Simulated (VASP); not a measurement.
Write the native input for VASP 6.6.1 that does the following.

* Task: single point
* Functional: PBE
* Potentials or basis: VASP PAW PBE potentials, release 64 (Pb_d, S)
* Cutoff: 500 eV
* k mesh: 6 × 6 × 6
* Occupations: gaussian, width 0.01 eV
* Spin: no spin polarisation
* Dipole correction: no
* Further INCAR settings: ALGO = Normal; EDIFF = 1e-06; NBANDS = 17

The structure of PbS lies in POSCAR:

```
PbS
1.0
    0.0000000000      2.9872326494      2.9872326494
    2.9872326494      0.0000000000      2.9872326494
    2.9872326494      2.9872326494      0.0000000000
Pb S
1 1
Direct
    0.0000000000      0.0000000000      0.0000000000
    0.5000000000      0.5000000000      0.5000000000
```

The input as run:

INCAR

```
SYSTEM = PbS
  ALGO = Normal
  EDIFF = 1E-6
  ENCUT = 500
  GGA = PE
  GGA_COMPAT = .False.
  ISIF = 2
  ISMEAR = 0
  LASPH = .True.
  LCHARG = .False.
  LREAL = .False.
  LWAVE = .False.
  NBANDS = 17
  NELM = 120
  PREC = Accurate
  SIGMA = 0.01
```

KPOINTS

```
k-points
0
Gamma
  6 6 6
  0 0 0
```

Potentials or basis: VASP PAW PBE potentials, release 64 (Pb_d, S).

Command:

```bash
$ cat potpaw_PBE.64/Pb_d/POTCAR potpaw_PBE.64/S/POTCAR > POTCAR
$ mpirun -np 1 vasp_std > vasp.out
```

Results of the run:

| Property | Result |
| --- | --- |
| Pressure | 0.8 GPa |
| Band gap on the k mesh | 0.44 eV |

Caveat: spin-orbit coupling is left out, which moves the levels of the heavy elements.

Run time: 7.8 s on 1 thread of Intel Xeon 8481C, on a shared host, peak memory 0.17 GiB.
